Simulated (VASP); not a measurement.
# B3Pd in VASP: further runs, part 2 of 2

VASP 6.6.1.

### 5 Single point, PBE

File INCAR:

```
SYSTEM = B3Pd
ALGO     = Normal         ! electronic algorithm
EDIFF    = 1E-6           ! SCF threshold, eV
ENCUT    = 500            ! plane-wave cutoff, eV
GGA      = PE             ! functional
GGA_COMPAT= .False.      
ISIF     = 2              ! what is computed and relaxed
ISMEAR   = 0              ! smearing method
LASPH    = .True.         ! aspherical terms in the spheres
LCHARG   = .False.        ! write CHGCAR
LREAL    = .False.        ! projectors in reciprocal space
LWAVE    = .False.        ! write WAVECAR
NBANDS   = 18             ! bands
NELM     = 120            ! most SCF steps
PREC     = Accurate       ! precision mode
SIGMA    = 0.2            ! smearing width, eV
```

File KPOINTS:

```
k-points
0
Gamma
  6 6 6
  0 0 0
```

File POSCAR:

```
B3Pd
1.0
    3.2965220313      0.0000000000      0.0000000000
    0.0000000000      3.2965220313      0.0000000000
    0.0000000000      0.0000000000      3.2620780116
B Pd
3 1
Direct
    0.0000000000      0.5000000000      0.5000000000
    0.5000000000      0.0000000000      0.5000000000
    0.5000000000      0.5000000000      0.0000000000
    0.0000000000      0.0000000000      0.0000000000
```

Potentials or basis: VASP PAW PBE potentials, release 64 (B, Pd).

Command:

```bash
> cat potpaw_PBE.64/B/POTCAR potpaw_PBE.64/Pd/POTCAR > POTCAR
> mpirun -np 1 vasp_std > vasp.out
```

OUTCAR:

```text
SYSTEM = B3Pd
   EDIFF = 1E-6
   ENCUT = 500
   GGA = PE
   ISIF = 2
   ISMEAR = 0
   LASPH = .True.
   LREAL = .False.
   NELM = 120
   PREC = Accurate

 ion  position               nearest neighbor table
   1  0.000  0.500  0.500-   4 2.32   4 2.32   4 2.32   4 2.32
   2  0.500  0.000  0.500-   4 2.32   4 2.32   4 2.32   4 2.32
   3  0.500  0.500  0.000-   4 2.33   4 2.33   4 2.33   4 2.33
   4  0.000  0.000  0.000-   1 2.32   2 2.32   1 2.32   2 2.32   1 2.32   1 2.32   2 2.32   2 2.32
                             3 2.33   3 2.33   3 2.33   3 2.33

  LATTYP: Found a simple tetragonal cell.
 ALAT       =     3.2965220313
 C/A-ratio  =     0.9895514062

  Lattice vectors:

 A1 = (   3.2965220313,   0.0000000000,   0.0000000000)
 A2 = (   0.0000000000,   3.2965220313,   0.0000000000)
 A3 = (   0.0000000000,   0.0000000000,   3.2620780116)

Analysis of symmetry for initial positions (statically):
=====================================================================
 Subroutine PRICEL returns:
 Original cell was already a primitive cell.

 Routine SETGRP: Setting up the symmetry group for a
 simple tetragonal supercell.

 Subroutine GETGRP returns: Found 16 space group operations
 (whereof 16 operations were pure point group operations)
 out of a pool of 16 trial point group operations.

The static configuration has the point symmetry D_4h.

Analysis of symmetry for dynamics (positions and initial velocities):
=====================================================================
 Subroutine PRICEL returns:
 Original cell was already a primitive cell.

 Routine SETGRP: Setting up the symmetry group for a
 simple tetragonal supercell.

 Subroutine GETGRP returns: Found 16 space group operations
 (whereof 16 operations were pure point group operations)
 out of a pool of 16 trial point group operations.

The dynamic configuration has the point symmetry D_4h.

 Subroutine INISYM returns: Found 16 space group operations
 (whereof 16 operations are pure point group operations),
 and found     1 'primitive' translations

----------------------------------------------------------------------------------------

                                     Primitive cell

  volume of cell :      35.4492

  direct lattice vectors                    reciprocal lattice vectors
     3.296522031  0.000000000  0.000000000     0.303350013  0.000000000  0.000000000
     0.000000000  3.296522031  0.000000000     0.000000000  0.303350013  0.000000000
     0.000000000  0.000000000  3.262078012     0.000000000  0.000000000  0.306553061

  length of vectors
     3.296522031  3.296522031  3.262078012     0.303350013  0.303350013  0.306553061

  position of ions in fractional coordinates (direct lattice)
     0.000000000  0.500000000  0.500000000
     0.500000000  0.000000000  0.500000000
     0.500000000  0.500000000  0.000000000
     0.000000000  0.000000000  0.000000000

  ion indices of the primitive-cell ions
   primitive index   ion index
                 1           1
[... 21 lines left out ...]

  Shift w.r.t. Gamma in fractional coordinates (k-lattice)
     0.000000000  0.000000000  0.000000000

 Subroutine IBZKPT returns following result:
 ===========================================

 Found     40 irreducible k-points:

 Following reciprocal coordinates:
            Coordinates               Weight
  0.000000  0.000000  0.000000      1.000000
  0.166667  0.000000  0.000000      4.000000
  0.333333  0.000000  0.000000      4.000000
  0.500000  0.000000  0.000000      2.000000
  0.166667  0.166667  0.000000      4.000000
  0.333333  0.166667  0.000000      8.000000
[... 16 lines left out ...]
  0.333333  0.000000  0.333333      8.000000
  0.500000  0.000000  0.333333      4.000000
 [... further k-points ...]
   k-points           NKPTS =     40   k-points in BZ     NKDIM =     40   number of bands    NBANDS=     18
   number of dos      NEDOS =    301   number of ions     NIONS =      4
   total plane-waves  NPLWV =  13824
   dimension x,y,z NGX =    24 NGY =   24 NGZ =   24
   dimension x,y,z NGXF=    48 NGYF=   48 NGZF=   48
   ions per type =               3   1
   NGX,Y,Z   is equivalent  to a cutoff of  12.10, 12.10, 12.23 a.u.
   NGXF,Y,Z  is equivalent  to a cutoff of  24.21, 24.21, 24.46 a.u.
 SYSTEM =  B3Pd
   PREC   = accura    normal or accurate (medium, high low for compatibility)
   ISTART =      0    job   : 0-new  1-cont  2-samecut
   ICHARG =      2    charge: 1-file 2-atom 10-const
   ISPIN  =      1    spin polarized calculation?
   LNONCOLLINEAR =      F non collinear calculations
   LSORBIT =      F    spin-orbit coupling
   LASPH  =      T    aspherical Exc in radial PAW
   ENCUT  =  500.0 eV  36.75 Ry    6.06 a.u.   6.01  6.01  5.95*2*pi/ulx,y,z
   NELM   =    120;   NELMIN=  2; NELMDL= -5     # of ELM steps
   EDIFF  = 0.1E-05   stopping-criterion for ELM
   LREAL  =      F    real-space projection
   EDIFFG = 0.1E-04   stopping-criterion for IOM
   NSW    =      0    number of steps for IOM
   IBRION =     -1    ionic relax: 0-MD 1-quasi-New 2-CG
   NFREE  =      0    steps in history (QN), initial steepest desc. (CG)
   ISIF   =      2    stress and relaxation
   ISYM   =      2    0-nonsym 1-usesym 2-fastsym
   POTIM  = 0.5000    time-step for ionic-motion
   TEBEG  =    0.0;   TEEND  =   0.0 temperature during run
   PSTRESS=    0.0 pullay stress
   NELECT =      19.0000    total number of electrons
   NUPDOWN=      -1.0000    fix difference up-down
   EMIN   =  10.00;   EMAX   =-10.00  energy-range for DOS
   EFERMI =   0.00;   METHOD = LEGACY
   ISMEAR =     0;   SIGMA  =   0.20  broadening in eV -4-tet -1-fermi 0-gaus
   EFERMI_NEDOS =   21; number of points for ismear=-14 and -15
   IALGO  =     38    algorithm
   IMIX   =      4    mixing-type and parameters
     AMIX     =   0.40;   BMIX     =  1.00
     AMIX_MAG =   1.60;   BMIX_MAG =  1.00
  volume/ion in A,a.u.               =       8.86        59.81
  Fermi-wavevector in a.u.,A,eV,Ry     =   1.329813  2.512982 24.060581  1.768403
  Thomas-Fermi vector in A             =   2.458947
   LORBIT       =      0    0 simple, 1 ext, 2 COOP (PROOUT), +10 PAW based schemes
   GGA     = PE    functional components
   LHFCALC =     F    Hartree Fock is set to
   AEXX    =    0.0000 exact exchange contribution
   IVDW    =     0    specifies the selected vdW correction
   LEPSILON=     F    determine dielectric tensor
   LRPA    =     F    only Hartree local field effects (RPA)
 non-spin polarized calculation
 Gauss-broadening in eV      SIGMA  =   0.20
  energy-cutoff  :      500.00
  volume of cell :       35.45
 maximum number of plane-waves:       915
   NGX = 13   NGY = 13   NGZ = 11

 number of electron      19.0000008 magnetization

 Free energy of the ion-electron system (eV)
  ---------------------------------------------------
  ext. energy  EPLUGINS =         0.00000000
  ---------------------------------------------------
  free energy    TOTEN  =       -19.92463781 eV

  energy without entropy =      -19.87882818  energy(sigma->0) =      -19.90173299

 E-fermi :  10.3170     XC(G=0): -12.7676

 val. band max:       10.3093154512   @ k =   0.5000   0.5000   0.5000
 cond. band min:      10.3197317730   @ k =   0.3333   0.0000   0.0000
 fundamental gap:      0.0104163218
 Fermi energy:        10.3169511702

 k-point     1 :       0.0000    0.0000    0.0000
  band No.  band energies     occupation
      1      -4.6418      2.00000
      2       2.6941      2.00000
      3       2.7601      2.00000
      4       5.5095      2.00000
      5       5.5146      2.00000
      6       5.5146      2.00000
[... 481 lines left out ...]
      5       3.7614      2.00000
      6       4.1778      2.00000
[... 10 lines left out ...]
     17      18.2602      0.00000
     18      22.1573      0.00000

 [... further k-points ...]

------------------------ aborting loop because EDIFF is reached ----------------------------------------

  FORCE on cell =-STRESS in cart. coord.  units (eV):
  Direction    XX          YY          ZZ          XY          YZ          ZX
  --------------------------------------------------------------------------------------
  -------------------------------------------------------------------------------------
  Total       -0.0499027     -0.0499027     -0.0661276      0.0000000      0.0000000      0.0000000
  in kB       -2.2554250     -2.2554250     -2.9887339      0.0000000      0.0000000      0.0000000
  external PRESSURE =      -2.4998613 kB  Pullay stress =       0.0000000 kB

 VOLUME and BASIS-vectors are now :
 -----------------------------------------------------------------------------
  energy-cutoff  :      500.00
  volume of cell :       35.45
      direct lattice vectors                 reciprocal lattice vectors
     3.296522031  0.000000000  0.000000000     0.303350013  0.000000000  0.000000000
     0.000000000  3.296522031  0.000000000     0.000000000  0.303350013  0.000000000
     0.000000000  0.000000000  3.262078012     0.000000000  0.000000000  0.306553061

 POSITION                                       TOTAL-FORCE (eV/Angst)
 -----------------------------------------------------------------------------------
      0.00000      1.64826      1.63104         0.000000      0.000000      0.000000
      1.64826      0.00000      1.63104         0.000000      0.000000      0.000000
      1.64826      1.64826      0.00000         0.000000      0.000000      0.000000
      0.00000      0.00000      0.00000         0.000000      0.000000      0.000000
 -----------------------------------------------------------------------------------
    total drift:                                0.000000      0.000000      0.000000

  FREE ENERGIE OF THE ION-ELECTRON SYSTEM (eV)
  ---------------------------------------------------
  free  energy   TOTEN  =       -19.9246378088 eV

  energy  without entropy=      -19.8788281790  energy(sigma->0) =      -19.90173299
```

It took 7.2 s on 1 thread of Intel Xeon 6975P-C (Granite Rapids), shared host; peak memory 0.15 GiB.

What came out:

* Free energy: -19.9246 eV
* Pressure: -0.2 GPa

### 6 The runs side by side

| cell | gap on the mesh (eV) | pressure (GPa) |
| --- | --- | --- |
| a = 3.286 Å, 4 atoms | none | -0.4 |
| a = 3.287 Å, 4 atoms | none | -0.6 |
| a = 3.336, b = 3.336, c = 3.183 Å, 4 atoms | none | -0.1 |
| a = 3.297, b = 3.297, c = 3.262 Å, 4 atoms | none | -0.2 |

Alike in all rows: task single point; level PBE; potentials or basis VASP PAW PBE potentials, release 64 (B, Pd); no spin polarisation; k mesh 6 × 6 × 6; cutoff (eV) 500; smearing gaussian 0.2 eV.

Absolute energies hang on the potentials; compare differences alone.
